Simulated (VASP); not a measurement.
# FeAs2 (Pnnm) in VASP: a series of runs

The runs below take FeAs2 through single point, with LDA.

All numbers are computed with VASP 6.6.1; they aren't measurements. Logs are shortened: lines on timing, memory, paths and dates and some standing lists are left out, and cuts for length are marked.

## (1) The cell of the first run

Symmetry: Pnnm, No. 58, orthorhombic system. The conventional cell has a = 5.032 Å, b = 5.635 Å, c = 2.669 Å, α = 90.00°, β = 90.00°, γ = 90.00°. Within 2.9 Å of Fe (site symmetry 2/m) lie 6 As at 2.21 to 2.25 Å and 2 Fe at 2.67 Å. Within 2.9 Å of As (site symmetry m) lie 3 Fe at 2.21 to 2.25 Å and 3 As at 2.38 to 2.67 Å.

## (2) Single point, LDA (12.62 Å³/atom)

File INCAR:

```
SYSTEM = FeAs2
  ALGO = Normal
  EDIFF = 1E-7
  ENCUT = 520
  ISIF = 2
  ISMEAR = 0
  LASPH = .TRUE.
  LCHARG = .FALSE.
  LREAL = .FALSE.
  LWAVE = .FALSE.
  NBANDS = 27
  NELM = 80
  PREC = Accurate
  SIGMA = 0.01
```

File KPOINTS:

```
k-points
0
G
  8 6 12
  0 0 0
```

File POSCAR:

```
FeAs2
1.0
    5.0320944704      0.0000000000      0.0000000000
    0.0000000000      5.6353126857      0.0000000000
    0.0000000000      0.0000000000      2.6694150735
Fe As
2 4
Direct
    0.0000000000      0.0000000000      0.0000000000
    0.5000000000      0.5000000000      0.5000000000
    0.1769983757      0.3595686376      0.0000000000
    0.8230016243      0.6404313624      0.0000000000
    0.6769983757      0.1404313624      0.5000000000
    0.3230016243      0.8595686376      0.5000000000
```

Potentials or basis: VASP PAW LDA potentials, release 64 (Fe, As).

On the command line:

```
$ cat potpaw_LDA.64/Fe/POTCAR potpaw_LDA.64/As/POTCAR > POTCAR
$ mpirun -np 1 vasp_std > vasp.out
```

OUTCAR:

```text
SYSTEM = FeAs2
   EDIFF = 1E-7
   ENCUT = 520
   ISIF = 2
   ISMEAR = 0
   LASPH = .TRUE.
   LREAL = .FALSE.
   NELM = 80
   PREC = Accurate

 ion  position               nearest neighbor table
   1  0.000  0.000  0.000-   3 2.21   4 2.21   5 2.25   6 2.25   5 2.25   6 2.25
   2  0.500  0.500  0.500-   5 2.21   6 2.21   3 2.25   4 2.25   3 2.25   4 2.25
   3  0.177  0.360  0.000-   1 2.21   2 2.25   2 2.25   4 2.38
   4  0.823  0.640  0.000-   1 2.21   2 2.25   2 2.25   3 2.38
   5  0.677  0.140  0.500-   2 2.21   1 2.25   1 2.25   6 2.38
   6  0.323  0.860  0.500-   2 2.21   1 2.25   1 2.25   5 2.38

  LATTYP: Found a simple orthorhombic cell.
 ALAT       =     2.6694150735
 B/A-ratio  =     1.8850925509
 C/A-ratio  =     2.1110664811

  Lattice vectors:

 A1 = (   0.0000000000,   0.0000000000,   2.6694150735)
 A2 = (   5.0320944704,   0.0000000000,   0.0000000000)
 A3 = (   0.0000000000,   5.6353126857,   0.0000000000)

Analysis of symmetry for initial positions (statically):
=====================================================================
 Subroutine PRICEL returns:
 Original cell was already a primitive cell.

 Routine SETGRP: Setting up the symmetry group for a
 simple orthorhombic supercell.

 Subroutine GETGRP returns: Found  8 space group operations
 (whereof  4 operations were pure point group operations)
 out of a pool of  8 trial point group operations.

The static configuration has the point symmetry C_2h.
 The point group associated with its full space group is D_2h.

Analysis of symmetry for dynamics (positions and initial velocities):
=====================================================================
 Subroutine PRICEL returns:
 Original cell was already a primitive cell.

 Routine SETGRP: Setting up the symmetry group for a
 simple orthorhombic supercell.

 Subroutine GETGRP returns: Found  8 space group operations
 (whereof  4 operations were pure point group operations)
 out of a pool of  8 trial point group operations.

The dynamic configuration has the point symmetry C_2h.
 The point group associated with its full space group is D_2h.

 Subroutine INISYM returns: Found  8 space group operations
 (whereof  4 operations are pure point group operations),
 and found     1 'primitive' translations

----------------------------------------------------------------------------------------

                                     Primitive cell

  volume of cell :      75.6977

  direct lattice vectors                    reciprocal lattice vectors
     5.032094470  0.000000000  0.000000000     0.198724409  0.000000000  0.000000000
     0.000000000  5.635312686  0.000000000     0.000000000  0.177452442  0.000000000
     0.000000000  0.000000000  2.669415074     0.000000000  0.000000000  0.374613903

  length of vectors
     5.032094470  5.635312686  2.669415074     0.198724409  0.177452442  0.374613903

  position of ions in fractional coordinates (direct lattice)
     0.000000000  0.000000000  0.000000000
     0.500000000  0.500000000  0.500000000
     0.176998376  0.359568638  0.000000000
     0.823001624  0.640431362  0.000000000
     0.676998376  0.140431362  0.500000000
     0.323001624  0.859568638  0.500000000

  ion indices of the primitive-cell ions
   primitive index   ion index
                 1           1
                 2           2
                 3           3
                 4           4
                 5           5
                 6           6

----------------------------------------------------------------------------------------

 KPOINTS: k-points

Automatic generation of k-mesh.
 Grid dimensions read from file:
 generate k-points for:    8    6   12

 Generating k-lattice:

  Cartesian coordinates                     Fractional coordinates (reciprocal lattice)
     0.024840551  0.000000000  0.000000000     0.125000000  0.000000000  0.000000000
     0.000000000  0.029575407  0.000000000     0.000000000  0.166666667  0.000000000
     0.000000000  0.000000000  0.031217825     0.000000000  0.000000000  0.083333333

  Length of vectors
     0.024840551  0.029575407  0.031217825

  Shift w.r.t. Gamma in fractional coordinates (k-lattice)
     0.000000000  0.000000000  0.000000000

 Subroutine IBZKPT returns following result:
 ===========================================

 Found    140 irreducible k-points:

 Following reciprocal coordinates:
            Coordinates               Weight
  0.000000  0.000000  0.000000      1.000000
  0.125000  0.000000  0.000000      2.000000
  0.250000  0.000000  0.000000      2.000000
  0.375000  0.000000  0.000000      2.000000
  0.500000  0.000000  0.000000      1.000000
  0.000000  0.166667  0.000000      2.000000
[... 16 lines left out ...]
  0.250000  0.000000  0.083333      4.000000
  0.375000  0.000000  0.083333      4.000000
 [... further k-points ...]
   k-points           NKPTS =    140   k-points in BZ     NKDIM =    140   number of bands    NBANDS=     27
   number of dos      NEDOS =    301   number of ions     NIONS =      6
   total plane-waves  NPLWV =  33600
   dimension x,y,z NGX =    40 NGY =   42 NGZ =   20
   dimension x,y,z NGXF=    80 NGYF=   84 NGZF=   40
   ions per type =               2   4
   NGX,Y,Z   is equivalent  to a cutoff of  13.21, 12.39, 12.46 a.u.
   NGXF,Y,Z  is equivalent  to a cutoff of  26.43, 24.78, 24.91 a.u.
 SYSTEM =  FeAs2
   PREC   = accura    normal or accurate (medium, high low for compatibility)
   ISTART =      0    job   : 0-new  1-cont  2-samecut
   ICHARG =      2    charge: 1-file 2-atom 10-const
   ISPIN  =      1    spin polarized calculation?
   LNONCOLLINEAR =      F non collinear calculations
   LSORBIT =      F    spin-orbit coupling
   LASPH  =      T    aspherical Exc in radial PAW
   ENCUT  =  520.0 eV  38.22 Ry    6.18 a.u.   9.36 10.48  4.96*2*pi/ulx,y,z
   NELM   =     80;   NELMIN=  2; NELMDL= -5     # of ELM steps
   EDIFF  = 0.1E-06   stopping-criterion for ELM
   LREAL  =      F    real-space projection
   EDIFFG = 0.1E-05   stopping-criterion for IOM
   NSW    =      0    number of steps for IOM
   IBRION =     -1    ionic relax: 0-MD 1-quasi-New 2-CG
   NFREE  =      0    steps in history (QN), initial steepest desc. (CG)
   ISIF   =      2    stress and relaxation
   ISYM   =      2    0-nonsym 1-usesym 2-fastsym
   POTIM  = 0.5000    time-step for ionic-motion
   TEBEG  =    0.0;   TEEND  =   0.0 temperature during run
   PSTRESS=    0.0 pullay stress
   NELECT =      36.0000    total number of electrons
   NUPDOWN=      -1.0000    fix difference up-down
   EMIN   =  10.00;   EMAX   =-10.00  energy-range for DOS
   EFERMI =   0.00;   METHOD = LEGACY
   ISMEAR =     0;   SIGMA  =   0.01  broadening in eV -4-tet -1-fermi 0-gaus
   EFERMI_NEDOS =   21; number of points for ismear=-14 and -15
   IALGO  =     38    algorithm
   IMIX   =      4    mixing-type and parameters
     AMIX     =   0.40;   BMIX     =  1.00
     AMIX_MAG =   1.60;   BMIX_MAG =  1.00
  volume/ion in A,a.u.               =      12.62        85.14
  Fermi-wavevector in a.u.,A,eV,Ry     =   1.277854  2.414795 22.217113  1.632912
  Thomas-Fermi vector in A             =   2.410430
   LORBIT       =      0    0 simple, 1 ext, 2 COOP (PROOUT), +10 PAW based schemes
   GGA     = CA    functional components
   LHFCALC =     F    Hartree Fock is set to
   AEXX    =    0.0000 exact exchange contribution
   IVDW    =     0    specifies the selected vdW correction
   LEPSILON=     F    determine dielectric tensor
   LRPA    =     F    only Hartree local field effects (RPA)
 non-spin polarized calculation
 Gauss-broadening in eV      SIGMA  =   0.01
  energy-cutoff  :      520.00
  volume of cell :       75.70
 maximum number of plane-waves:      2076
 NGX is ok and might be reduce to    40

 number of electron      36.0000014 magnetization

 Free energy of the ion-electron system (eV)
  ---------------------------------------------------
  ext. energy  EPLUGINS =         0.00000000
  ---------------------------------------------------
  free energy    TOTEN  =       -41.67566054 eV

  energy without entropy =      -41.67566054  energy(sigma->0) =      -41.67566054

 E-fermi :   8.9816     XC(G=0): -12.6517

 val. band max:        8.8696379904   @ k =   0.5000   0.5000   0.5000
 cond. band min:       9.0749240409   @ k =   0.0000   0.0000   0.2500
 fundamental gap:      0.2052860505
 Fermi energy:         8.9815842090

 k-point     1 :       0.0000    0.0000    0.0000
  band No.  band energies     occupation
      1      -7.2014      2.00000
      2      -4.0499      2.00000
      3      -2.9922      2.00000
      4      -2.3764      2.00000
      5       1.4257      2.00000
      6       2.3637      2.00000
[... 19 lines left out ...]
     26      17.0925      0.00000
     27      17.5044      0.00000

 k-point     2 :       0.1250    0.0000    0.0000
  band No.  band energies     occupation
      1      -7.1144      2.00000
      2      -4.1676      2.00000
      3      -2.9609      2.00000
      4      -2.5520      2.00000
      5       1.8010      2.00000
      6       2.2004      2.00000
[... 19 lines left out ...]
     26      17.0516      0.00000
     27      17.1914      0.00000

 k-point     3 :       0.2500    0.0000    0.0000
  band No.  band energies     occupation
      1      -6.8562      2.00000
      2      -4.5837      2.00000
      3      -2.8805      2.00000
      4      -2.7496      2.00000
      5       1.5799      2.00000
      6       2.2894      2.00000
[... 19 lines left out ...]
     26      16.5144      0.00000
     27      16.9250      0.00000

 k-point     4 :       0.3750    0.0000    0.0000
  band No.  band energies     occupation
      1      -6.4363      2.00000
      2      -5.2206      2.00000
      3      -2.7921      2.00000
      4      -2.7694      2.00000
      5       1.2588      2.00000
      6       1.5949      2.00000
[... 19 lines left out ...]
     26      16.6277      0.00000
     27      16.7300      0.00000

 k-point     5 :       0.5000    0.0000    0.0000
  band No.  band energies     occupation
      1      -5.8754      2.00000
      2      -5.8754      2.00000
      3      -2.7509      2.00000
      4      -2.7509      2.00000
      5       1.2384      2.00000
      6       1.2384      2.00000
[... 19 lines left out ...]
     26      16.4257      0.00000
     27      16.8315      0.00000

 k-point     6 :       0.0000    0.1667    0.0000
  band No.  band energies     occupation
      1      -7.0798      2.00000
      2      -4.5688      2.00000
      3      -2.6312      2.00000
      4      -2.3305      2.00000
      5       1.3758      2.00000
      6       2.6260      2.00000
[... 444 lines left out ...]
      1      -7.0585      2.00000
      2      -3.9209      2.00000
      3      -2.8714      2.00000
      4      -2.2664      2.00000
      5       1.5789      2.00000
      6       2.4953      2.00000
[... 19 lines left out ...]
     26      16.0352      0.00000
     27      16.1569      0.00000

 k-point    22 :       0.1250    0.0000    0.0833
  band No.  band energies     occupation
      1      -6.9721      2.00000
      2      -4.0424      2.00000
      3      -2.8400      2.00000
      4      -2.4295      2.00000
      5       1.9253      2.00000
      6       2.3467      2.00000
[... 19 lines left out ...]
     26      15.8757      0.00000
     27      16.1002      0.00000

 k-point    23 :       0.2500    0.0000    0.0833
  band No.  band energies     occupation
      1      -6.7157      2.00000
      2      -4.4614      2.00000
      3      -2.7588      2.00000
      4      -2.6136      2.00000
      5       1.7051      2.00000
      6       2.4079      2.00000
[... 19 lines left out ...]
     26      15.6536      0.00000
     27      16.4188      0.00000

 k-point    24 :       0.3750    0.0000    0.0833
  band No.  band energies     occupation
      1      -6.2989      2.00000
      2      -5.0938      2.00000
      3      -2.6680      2.00000
      4      -2.6341      2.00000
      5       1.3915      2.00000
      6       1.7269      2.00000
[... 19 lines left out ...]
     26      15.4692      0.00000
     27      16.7436      0.00000

 [... further k-points ...]

------------------------ aborting loop because EDIFF is reached ----------------------------------------

  FORCE on cell =-STRESS in cart. coord.  units (eV):
  Direction    XX          YY          ZZ          XY          YZ          ZX
  --------------------------------------------------------------------------------------
  -------------------------------------------------------------------------------------
  Total       14.2034724     14.1119380     14.0923264     -0.0000000      0.0000000      0.0000000
  in kB      300.6229967    298.6856302    298.2705419     -0.0000000      0.0000000      0.0000000
  external PRESSURE =     299.1930562 kB  Pullay stress =       0.0000000 kB

 VOLUME and BASIS-vectors are now :
 -----------------------------------------------------------------------------
  energy-cutoff  :      520.00
  volume of cell :       75.70
      direct lattice vectors                 reciprocal lattice vectors
     5.032094470  0.000000000  0.000000000     0.198724409  0.000000000  0.000000000
     0.000000000  5.635312686  0.000000000     0.000000000  0.177452442  0.000000000
     0.000000000  0.000000000  2.669415074     0.000000000  0.000000000  0.374613903

 POSITION                                       TOTAL-FORCE (eV/Angst)
 -----------------------------------------------------------------------------------
      0.00000      0.00000      0.00000        -0.000000     -0.000000      0.000000
      2.51605      2.81766      1.33471        -0.000000     -0.000000      0.000000
      0.89067      2.02628      0.00000         0.010677     -0.051835      0.000000
      4.14142      3.60903      0.00000        -0.010677      0.051835     -0.000000
      3.40672      0.79137      1.33471         0.010677      0.051835      0.000000
      1.62537      4.84394      1.33471        -0.010677     -0.051835     -0.000000
 -----------------------------------------------------------------------------------
    total drift:                               -0.000000      0.000000     -0.000000

  FREE ENERGIE OF THE ION-ELECTRON SYSTEM (eV)
  ---------------------------------------------------
  free  energy   TOTEN  =       -41.6756605375 eV

  energy  without entropy=      -41.6756605375  energy(sigma->0) =      -41.67566054
```

Run time: 12 min. Hardware: 1 thread of Intel Xeon 8259CL, shared host; peak memory 0.31 GiB.

What came out:

* Free energy: -41.6757 eV
* Pressure: 29.9 GPa
* Largest force: 0.053 eV/Å
* Band gap on the k mesh: 0.21 eV (least direct gap 0.65 eV)

Forces on the atoms (eV/Å):
```
Fe   0.000  0.000  0.000
Fe   0.000  0.000  0.000
As   0.011 -0.052  0.000
As  -0.011  0.052  0.000
As   0.011  0.052  0.000
As  -0.011 -0.052  0.000
```

Caveat: the cell stands under pressure.

## (3) Single point, LDA (13.05 Å³/atom)

This run uses another cell than the first one, of 13.05 Å³/atom.

File INCAR:

```
PREC = Accurate
ENCUT = 520
EDIFF = 1E-6
ISMEAR = 0
SIGMA = 0.01
LREAL = F
LASPH = T
NELM = 100
ALGO = Normal
ISIF = 2
LWAVE = F
LCHARG = F
GGA = CA
NBANDS = 27
```

File KPOINTS:

```
Automatic mesh
0
Gamma
  8 6 12
```

File POSCAR:

```
FeAs2
1.0
    5.0779102904      0.0000000000      0.0000000000
    0.0000000000      5.6925387742      0.0000000000
    0.0000000000      0.0000000000      2.7080121688
Fe As
2 4
Direct
    0.0000000000      0.0000000000      0.0000000000
    0.5000000000      0.5000000000      0.5000000000
    0.1777359637      0.3597815260      0.0000000000
    0.8222640363      0.6402184740      0.0000000000
    0.6777359637      0.1402184740      0.5000000000
    0.3222640363      0.8597815260      0.5000000000
```

Potentials or basis: VASP PAW LDA potentials, release 64 (Fe, As).

On the command line:

```
$ cat potpaw_LDA.64/Fe/POTCAR potpaw_LDA.64/As/POTCAR > POTCAR
$ mpirun -np 1 vasp_std > vasp.out
```

OUTCAR:

```text
PREC = Accurate
   ENCUT = 520
   EDIFF = 1E-6
   ISMEAR = 0
   LREAL = F
   LASPH = T
   NELM = 100
   ISIF = 2
   GGA = CA

 ion  position               nearest neighbor table
   1  0.000  0.000  0.000-   3 2.24   4 2.24   5 2.27   6 2.27   5 2.27   6 2.27
   2  0.500  0.500  0.500-   5 2.24   6 2.24   3 2.27   4 2.27   3 2.27   4 2.27
   3  0.178  0.360  0.000-   1 2.24   2 2.27   2 2.27   4 2.41
   4  0.822  0.640  0.000-   1 2.24   2 2.27   2 2.27   3 2.41
   5  0.678  0.140  0.500-   2 2.24   1 2.27   1 2.27   6 2.41
   6  0.322  0.860  0.500-   2 2.24   1 2.27   1 2.27   5 2.41

[... 930 lines left out ...]
  -------------------------------------------------------------------------------------
  Total       10.1536598     10.0842263     10.0454211      0.0000000      0.0000000      0.0000000
  in kB      207.8220179    206.4008737    205.6066210      0.0000000      0.0000000      0.0000000
  external PRESSURE =     206.6098375 kB  Pullay stress =       0.0000000 kB

 VOLUME and BASIS-vectors are now :
 -----------------------------------------------------------------------------
  energy-cutoff  :      520.00
  volume of cell :       78.28
      direct lattice vectors                 reciprocal lattice vectors
     5.077910290  0.000000000  0.000000000     0.196931403  0.000000000  0.000000000
     0.000000000  5.692538774  0.000000000     0.000000000  0.175668544  0.000000000
     0.000000000  0.000000000  2.708012169     0.000000000  0.000000000  0.369274559

 POSITION                                       TOTAL-FORCE (eV/Angst)
 -----------------------------------------------------------------------------------
      0.00000      0.00000      0.00000         0.000000      0.000000      0.000000
      2.53896      2.84627      1.35401         0.000000      0.000000      0.000000
      0.90253      2.04807      0.00000         0.006309     -0.047831      0.000000
      4.17538      3.64447      0.00000        -0.006309      0.047831      0.000000
      3.44148      0.79820      1.35401         0.006309      0.047831      0.000000
      1.63643      4.89434      1.35401        -0.006309     -0.047831      0.000000
 -----------------------------------------------------------------------------------
    total drift:                               -0.000000      0.000000     -0.000000

  FREE ENERGIE OF THE ION-ELECTRON SYSTEM (eV)
  ---------------------------------------------------
  free  energy   TOTEN  =       -42.0805531587 eV

  energy  without entropy=      -42.0805531587  energy(sigma->0) =      -42.08055316
```

stdout:

```text
POSCAR found type information on POSCAR FeAs
 POSCAR found :  2 types and       6 ions
 scaLAPACK will be used
 LDA part: xc-table for (Slater(with rela. corr.)+CA(PZ))
 , standard interpolation
 POSCAR, INCAR and KPOINTS ok, starting setup
 FFT: planning ... GRIDC
 FFT: planning ... GRID_SOFT
 FFT: planning ... GRID
 WAVECAR not read
 entering main loop
```

It took 11 min on 1 thread of Intel Xeon 8259CL, shared host; peak memory 0.31 GiB.

What came out:

```yaml
Free_energy: -42.0806 eV
Pressure: 20.7 GPa
Largest_force: 0.048 eV/Å
Band_gap_on_the_k_mesh: 0.21 eV (least direct gap 0.61 eV)
```

Forces on the atoms (eV/Å):
```
Fe   0.000  0.000  0.000
Fe   0.000  0.000  0.000
As   0.006 -0.048  0.000
As  -0.006  0.048  0.000
As   0.006  0.048  0.000
As  -0.006 -0.048  0.000
```

Caveat: the cell stands under pressure. A k mesh can miss the band edges.

(Continued in part 2 of 2.)
